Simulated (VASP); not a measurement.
# HgSb (Pm-3m) in VASP: notebook

The runs below take HgSb through relaxation of cell and atoms, single point, with PBE.

Program: VASP 6.6.1. These are calculated values, not measurements. Logs are shortened: lines on timing, memory, paths and dates and some standing lists are left out, and cuts for length are marked.

## 1. The cell of the first run

Symmetry: Pm-3m, No. 221, cubic system. Conventional cell: a = 3.194 Å, b = 3.194 Å, c = 3.194 Å, α = 90.00°, β = 90.00°, γ = 90.00°. Within 3.6 Å of Hg (site symmetry m-3m) lie 8 Sb at 2.77 Å and 6 Hg at 3.19 Å. Sb (site symmetry m-3m) has 8 Hg at 2.77 Å and 6 Sb at 3.19 Å within 3.6 Å.

## 2. Relaxation of cell and atoms, PBE

INCAR reads:

```
PREC = Accurate ; ENCUT = 500
EDIFF = 1E-7 ; ISMEAR = 0
SIGMA = 0.1 ; LREAL = F
LASPH = T ; NELM = 120
ALGO = Normal ; ISIF = 3
LWAVE = F ; LCHARG = F
GGA = PE ; IBRION = 2
NSW = 100 ; EDIFFG = -0.05
GGA_COMPAT = F ; NELMIN = 4
```

KPOINTS reads:

```
regular mesh
0
Gamma
  6 6 6
```

POSCAR reads:

```
HgSb
1.0
    3.1942251656      0.0000000000      0.0000000000
    0.0000000000      3.1942251656      0.0000000000
    0.0000000000      0.0000000000      3.1942251656
Hg Sb
1 1
Direct
    0.0000000000      0.0000000000      0.0000000000
    0.5000000000      0.5000000000      0.5000000000
```

Potentials or basis: VASP PAW PBE potentials, release 64 (Hg, Sb).

On the command line:

```sh
> cat potpaw_PBE.64/Hg/POTCAR potpaw_PBE.64/Sb/POTCAR > POTCAR
> mpirun -np 1 vasp_std > vasp.out
```

OUTCAR:

```text
PREC = Accurate
   ENCUT = 500
   EDIFF = 1E-7
   ISMEAR = 0
   LREAL = F
   LASPH = T
   NELM = 120
   ISIF = 3
   GGA = PE
   IBRION = 2
   NSW = 100
   EDIFFG = -0.05
   NELMIN = 4

 ion  position               nearest neighbor table
   1  0.000  0.000  0.000-   2 2.77   2 2.77   2 2.77   2 2.77   2 2.77   2 2.77   2 2.77   2 2.77

   2  0.500  0.500  0.500-   1 2.77   1 2.77   1 2.77   1 2.77   1 2.77   1 2.77   1 2.77   1 2.77

  LATTYP: Found a simple cubic cell.
 ALAT       =     3.1942251656

  Lattice vectors:

 A1 = (   3.1942251656,   0.0000000000,   0.0000000000)
 A2 = (   0.0000000000,   3.1942251656,   0.0000000000)
 A3 = (   0.0000000000,   0.0000000000,   3.1942251656)

Analysis of symmetry for initial positions (statically):
=====================================================================
 Subroutine PRICEL returns:
 Original cell was already a primitive cell.

 Routine SETGRP: Setting up the symmetry group for a
 simple cubic supercell.

 Subroutine GETGRP returns: Found 48 space group operations
 (whereof 48 operations were pure point group operations)
 out of a pool of 48 trial point group operations.

The static configuration has the point symmetry O_h .

Analysis of symmetry for dynamics (positions and initial velocities):
=====================================================================
 Subroutine PRICEL returns:
 Original cell was already a primitive cell.

 Routine SETGRP: Setting up the symmetry group for a
 simple cubic supercell.

 Subroutine GETGRP returns: Found 48 space group operations
 (whereof 48 operations were pure point group operations)
 out of a pool of 48 trial point group operations.

The dynamic configuration has the point symmetry O_h .

 Subroutine INISYM returns: Found 48 space group operations
 (whereof 48 operations are pure point group operations),
 and found     1 'primitive' translations

----------------------------------------------------------------------------------------

                                     Primitive cell

  volume of cell :      32.5909

  direct lattice vectors                    reciprocal lattice vectors
     3.194225166  0.000000000  0.000000000     0.313064968  0.000000000  0.000000000
     0.000000000  3.194225166  0.000000000     0.000000000  0.313064968  0.000000000
     0.000000000  0.000000000  3.194225166     0.000000000  0.000000000  0.313064968

  length of vectors
     3.194225166  3.194225166  3.194225166     0.313064968  0.313064968  0.313064968

  position of ions in fractional coordinates (direct lattice)
     0.000000000  0.000000000  0.000000000
     0.500000000  0.500000000  0.500000000

  ion indices of the primitive-cell ions
   primitive index   ion index
                 1           1
                 2           2

----------------------------------------------------------------------------------------

 KPOINTS: regular mesh

Automatic generation of k-mesh.
 Grid dimensions read from file:
 generate k-points for:    6    6    6

 Generating k-lattice:

  Cartesian coordinates                     Fractional coordinates (reciprocal lattice)
     0.052177495  0.000000000  0.000000000     0.166666667  0.000000000  0.000000000
     0.000000000  0.052177495  0.000000000     0.000000000  0.166666667  0.000000000
     0.000000000  0.000000000  0.052177495     0.000000000  0.000000000  0.166666667

  Length of vectors
     0.052177495  0.052177495  0.052177495

  Shift w.r.t. Gamma in fractional coordinates (k-lattice)
     0.000000000  0.000000000  0.000000000

 Subroutine IBZKPT returns following result:
 ===========================================

 Found     20 irreducible k-points:

 Following reciprocal coordinates:
            Coordinates               Weight
  0.000000  0.000000  0.000000      1.000000
  0.166667  0.000000  0.000000      6.000000
  0.333333  0.000000  0.000000      6.000000
  0.500000  0.000000  0.000000      3.000000
  0.166667  0.166667  0.000000     12.000000
  0.333333  0.166667  0.000000     24.000000
[... 12 lines left out ...]
  0.500000  0.500000  0.333333      6.000000
  0.500000  0.500000  0.500000      1.000000
   k-points           NKPTS =     20   k-points in BZ     NKDIM =     20   number of bands    NBANDS=     12
   number of dos      NEDOS =    301   number of ions     NIONS =      2
   total plane-waves  NPLWV =  13824
   dimension x,y,z NGX =    24 NGY =   24 NGZ =   24
   dimension x,y,z NGXF=    48 NGYF=   48 NGZF=   48
   ions per type =               1   1
   NGX,Y,Z   is equivalent  to a cutoff of  12.49, 12.49, 12.49 a.u.
   NGXF,Y,Z  is equivalent  to a cutoff of  24.98, 24.98, 24.98 a.u.
 SYSTEM =  unknown system
   PREC   = accura    normal or accurate (medium, high low for compatibility)
   ISTART =      0    job   : 0-new  1-cont  2-samecut
   ICHARG =      2    charge: 1-file 2-atom 10-const
   ISPIN  =      1    spin polarized calculation?
   LNONCOLLINEAR =      F non collinear calculations
   LSORBIT =      F    spin-orbit coupling
   LASPH  =      T    aspherical Exc in radial PAW
   ENCUT  =  500.0 eV  36.75 Ry    6.06 a.u.   5.82  5.82  5.82*2*pi/ulx,y,z
   NELM   =    120;   NELMIN=  4; NELMDL= -5     # of ELM steps
   EDIFF  = 0.1E-06   stopping-criterion for ELM
   LREAL  =      F    real-space projection
   EDIFFG = -.5E-01   stopping-criterion for IOM
   NSW    =    100    number of steps for IOM
   IBRION =      2    ionic relax: 0-MD 1-quasi-New 2-CG
   NFREE  =      1    steps in history (QN), initial steepest desc. (CG)
   ISIF   =      3    stress and relaxation
   ISYM   =      2    0-nonsym 1-usesym 2-fastsym
   POTIM  = 0.5000    time-step for ionic-motion
   TEBEG  =    0.0;   TEEND  =   0.0 temperature during run
   PSTRESS=    0.0 pullay stress
   NELECT =      17.0000    total number of electrons
   NUPDOWN=      -1.0000    fix difference up-down
   EMIN   =  10.00;   EMAX   =-10.00  energy-range for DOS
   EFERMI =   0.00;   METHOD = LEGACY
   ISMEAR =     0;   SIGMA  =   0.10  broadening in eV -4-tet -1-fermi 0-gaus
   EFERMI_NEDOS =   21; number of points for ismear=-14 and -15
   IALGO  =     38    algorithm
   IMIX   =      4    mixing-type and parameters
     AMIX     =   0.40;   BMIX     =  1.00
     AMIX_MAG =   1.60;   BMIX_MAG =  1.00
  volume/ion in A,a.u.               =      16.30       109.97
  Fermi-wavevector in a.u.,A,eV,Ry     =   1.317829  2.490335 23.628862  1.736672
  Thomas-Fermi vector in A             =   2.447842
   LORBIT       =      0    0 simple, 1 ext, 2 COOP (PROOUT), +10 PAW based schemes
   GGA     = PE    functional components
   LHFCALC =     F    Hartree Fock is set to
   AEXX    =    0.0000 exact exchange contribution
   IVDW    =     0    specifies the selected vdW correction
   LEPSILON=     F    determine dielectric tensor
   LRPA    =     F    only Hartree local field effects (RPA)
 conjugate gradient relaxation of ions
 non-spin polarized calculation
 Gauss-broadening in eV      SIGMA  =   0.10
  energy-cutoff  :      500.00
  volume of cell :       32.59
 maximum number of plane-waves:       844
 NGX is ok and might be reduce to    24

--------------------------------------- Ionic step        1  -------------------------------------------

 number of electron      17.0000004 magnetization

 Free energy of the ion-electron system (eV)
  ---------------------------------------------------
  ext. energy  EPLUGINS =         0.00000000
  ---------------------------------------------------
  free energy    TOTEN  =        -0.35306104 eV

  energy without entropy =       -0.35007352  energy(sigma->0) =       -0.35156728

 E-fermi :  12.1489     XC(G=0): -12.8028

 val. band max:       12.1168718372   @ k =   0.5000   0.5000   0.3333
 cond. band min:      12.5289609094   @ k =   0.3333   0.3333   0.1667
 fundamental gap:      0.4120890722
 Fermi energy:        12.1488605704

 k-point     1 :       0.0000    0.0000    0.0000
  band No.  band energies     occupation
      1      -4.0926      2.00000
      2       2.0579      2.00000
      3       2.0579      2.00000
      4       3.6196      2.00000
      5       3.6196      2.00000
      6       3.6196      2.00000
      7      11.2082      2.00000
      8      11.2082      2.00000
      9      11.2082      2.00000
     10      13.8742      0.00000
     11      18.2808      0.00000
     12      18.2808      0.00000

 k-point     2 :       0.1667    0.0000    0.0000
  band No.  band energies     occupation
      1      -3.6269      2.00000
      2       2.0964      2.00000
      3       2.1611      2.00000
      4       3.3487      2.00000
      5       3.3487      2.00000
      6       3.6189      2.00000
      7       8.3493      2.00000
      8      12.0248      1.92058
      9      12.0248      1.92058
     10      15.4339      0.00000
     11      18.0572      0.00000
     12      20.4151      0.00000
[... 696 lines left out ...]
 VOLUME and BASIS-vectors are now :
 -----------------------------------------------------------------------------
  energy-cutoff  :      500.00
  volume of cell :       53.87
      direct lattice vectors                 reciprocal lattice vectors
     3.776630832  0.000000000 -0.000000000     0.264786272 -0.000000000  0.000000000
     0.000000000  3.776630832  0.000000000    -0.000000000  0.264786272 -0.000000000
    -0.000000000  0.000000000  3.776630832     0.000000000 -0.000000000  0.264786272

 POSITION                                       TOTAL-FORCE (eV/Angst)
 -----------------------------------------------------------------------------------
      0.00000      0.00000      0.00000        -0.000000      0.000000      0.000000
      1.88832      1.88832      1.88832         0.000000      0.000000      0.000000
 -----------------------------------------------------------------------------------
    total drift:                               -0.000000      0.000000      0.000000

  FREE ENERGIE OF THE ION-ELECTRON SYSTEM (eV)
  ---------------------------------------------------
  free  energy   TOTEN  =        -3.7847891221 eV

  energy  without entropy=       -3.7776727505  energy(sigma->0) =       -3.78123094

--------------------------------------- Ionic step        5  -------------------------------------------

 number of electron      16.9999994 magnetization

 Free energy of the ion-electron system (eV)
  ---------------------------------------------------
  ext. energy  EPLUGINS =         0.00000000
  ---------------------------------------------------
  free energy    TOTEN  =        -3.78984579 eV

  energy without entropy =       -3.78337629  energy(sigma->0) =       -3.78661104

 E-fermi :   5.4822     XC(G=0): -10.3552

 val. band max:        5.4224663369   @ k =   0.3333   0.1667   0.1667
 cond. band min:       5.5102112934   @ k =   0.3333   0.3333   0.3333
 fundamental gap:      0.0877449565
 Fermi energy:         5.4822288001

 k-point     1 :       0.0000    0.0000    0.0000
  band No.  band energies     occupation
      1      -5.9657      2.00000
      2      -1.6706      2.00000
      3      -1.6706      2.00000
      4      -1.1611      2.00000
      5      -1.1611      2.00000
      6      -1.1611      2.00000
      7       4.0740      2.00000
      8       5.3208      1.97756
      9       5.3208      1.97756
     10       5.3208      1.97756
     11      11.0251      0.00000
     12      11.0251      0.00000

 k-point     2 :       0.1667    0.0000    0.0000
  band No.  band energies     occupation
      1      -5.6910      2.00000
      2      -1.6553      2.00000
      3      -1.6094      2.00000
      4      -1.2422      2.00000
      5      -1.2422      2.00000
      6      -1.1578      2.00000
      7       2.3164      2.00000
      8       5.7086      0.00137
      9       5.7086      0.00137
     10       6.3287      0.00000
     11      11.0883      0.00000
     12      12.3462      0.00000
[... 281 lines left out ...]
 VOLUME and BASIS-vectors are now :
 -----------------------------------------------------------------------------
  energy-cutoff  :      500.00
  volume of cell :       52.52
      direct lattice vectors                 reciprocal lattice vectors
     3.744969737  0.000000000 -0.000000000     0.267024855 -0.000000000  0.000000000
     0.000000000  3.744969737  0.000000000    -0.000000000  0.267024855 -0.000000000
    -0.000000000  0.000000000  3.744969737     0.000000000 -0.000000000  0.267024855

 POSITION                                       TOTAL-FORCE (eV/Angst)
 -----------------------------------------------------------------------------------
      0.00000      0.00000      0.00000        -0.000000      0.000000      0.000000
      1.87248      1.87248      1.87248         0.000000      0.000000      0.000000
 -----------------------------------------------------------------------------------
    total drift:                                0.000000      0.000000      0.000000

  FREE ENERGIE OF THE ION-ELECTRON SYSTEM (eV)
  ---------------------------------------------------
  free  energy   TOTEN  =        -3.7898457857 eV

  energy  without entropy=       -3.7833762856  energy(sigma->0) =       -3.78661104

 reached required accuracy - stopping structural energy minimisation
```

It took 41 s on 1 thread of Intel Xeon 8481C, shared host; peak memory 0.14 GiB.

What came out:

```yaml
Free_energy: -3.7898 eV
Relaxed_volume: 26.26 Å³/atom
Relaxed_cell: a = 3.745 Å, b = 3.745 Å, c = 3.745 Å, α = 90.00°, β = 90.00°, γ = 90.00°
Space_group_after_relaxing_to_0.1_Å: Pm-3m (No. 221)
Energy_gained_by_relaxing: 1718.4 meV/atom
Ionic_steps: 5
Pressure_after_relaxing: 0.1 GPa
Band_gap_on_the_k_mesh: zero (an odd number of electrons rules out a gap without spin polarisation)
```

Step by step:
```
step  energy change (eV)  largest force (eV/Å)  pressure (GPa)  volume (Å³)
   1              0.0000                0.0000           89.02        32.59
   2             -1.7906                0.0000           -5.87        96.67
   3             -3.4216                0.0000           -2.06        54.84
   4             -3.4317                0.0000           -1.23        53.87
   5             -3.4368                0.0000            0.07        52.52
```

Final structure:
```xyz
2
Lattice="3.7450 0.0000 0.0000 0.0000 3.7450 0.0000 0.0000 0.0000 3.7450" Properties=species:S:1:pos:R:3 pbc="T T T"
Hg    0.0000    0.0000    0.0000
Sb    1.8725    1.8725    1.8725
```

Levels at points of the mesh, in eV from the Fermi level:
| k point | band 6 | band 7 | band 8 | band 9 | band 10 | band 11 | band 12 |
| --- | --- | --- | --- | --- | --- | --- | --- |
| (0.00, 0.00, 0.00) | -6.64 | -1.41 | -0.16 | -0.16 | -0.16 | 5.54 | 5.54 |
| (0.50, 0.00, 0.00) | -6.63 | -5.74 | 1.95 | 1.95 | 3.22 | 3.58 | 5.47 |
| (0.50, 0.50, 0.00) | -5.75 | -3.97 | -3.97 | -3.27 | 2.05 | 6.99 | 6.99 |
| (0.50, 0.50, 0.50) | -6.37 | -1.50 | -0.93 | -0.93 | -0.93 | 0.83 | 0.83 |

Caveat: the volume moved by over 15 % at a fixed basis, so the end points are rough; spin-orbit coupling is left out, which moves the levels of the heavy elements; an odd number of electrons without spin polarisation forces a metal; a magnetic or distorted state may lie lower.

## 3. Single point, PBE

This run uses another cell than the first one, of 26.40 Å³/atom.

INCAR reads:

```
SYSTEM = HgSb
ALGO     = Normal         ! electronic algorithm
EDIFF    = 1E-6           ! SCF threshold, eV
ENCUT    = 500            ! plane-wave cutoff, eV
GGA      = PE             ! functional
GGA_COMPAT= .FALSE.      
ISIF     = 2              ! what is computed and relaxed
ISMEAR   = 0              ! smearing method
LASPH    = .TRUE.         ! aspherical terms in the spheres
LCHARG   = .FALSE.        ! write CHGCAR
LREAL    = .FALSE.        ! projectors in reciprocal space
LWAVE    = .FALSE.        ! write WAVECAR
NBANDS   = 16             ! bands
NELM     = 120            ! most SCF steps
PREC     = Accurate       ! precision mode
SIGMA    = 0.1            ! smearing width, eV
```

KPOINTS reads:

```
k-points
0
G
  6 6 6
  0 0 0
```

POSCAR reads:

```
HgSb
1.0
    3.7515878856      0.0000000000      0.0000000000
    0.0000000000      3.7515878856      0.0000000000
    0.0000000000      0.0000000000      3.7515878856
Hg Sb
1 1
Direct
    0.0000000000      0.0000000000      0.0000000000
    0.5000000000      0.5000000000      0.5000000000
```

Potentials or basis: VASP PAW PBE potentials, release 64 (Hg, Sb).

On the command line:

```sh
> cat potpaw_PBE.64/Hg/POTCAR potpaw_PBE.64/Sb/POTCAR > POTCAR
> mpirun -np 1 vasp_std > vasp.out
```

It took 12 s on 1 thread of Intel Xeon (Emerald Rapids), shared host; peak memory 0.16 GiB.

It converged, with:

| Quantity | Value |
| --- | --- |
| Free energy | -3.7988 eV |
| Pressure | 0.0 GPa |
| Band gap on the k mesh | zero (an odd number of electrons rules out a gap without spin polarisation) |

Levels at points of the mesh, in eV from the Fermi level:
| k point | band 5 | band 6 | band 7 | band 8 | band 9 | band 10 | band 11 | band 12 | band 13 | band 14 |
| --- | --- | --- | --- | --- | --- | --- | --- | --- | --- | --- |
| (0.00, 0.00, 0.00) | -6.63 | -6.63 | -1.43 | -0.16 | -0.16 | -0.16 | 5.54 | 5.54 | 10.35 | 10.35 |
| (0.50, 0.00, 0.00) | -6.93 | -6.62 | -5.72 | 1.93 | 1.93 | 3.19 | 3.56 | 5.47 | 5.47 | 5.86 |
| (0.50, 0.50, 0.00) | -6.37 | -5.75 | -3.94 | -3.94 | -3.26 | 2.03 | 6.97 | 6.97 | 8.00 | 8.02 |
| (0.50, 0.50, 0.50) | -6.36 | -6.36 | -1.50 | -0.93 | -0.93 | -0.93 | 0.85 | 0.85 | 0.85 | 16.11 |

Caveat: spin-orbit coupling is left out, which moves the levels of the heavy elements; an odd number of electrons without spin polarisation forces a metal; a magnetic or distorted state may lie lower.

The gap in the log of VASP goes by the Fermi energy; the results here count the filled bands.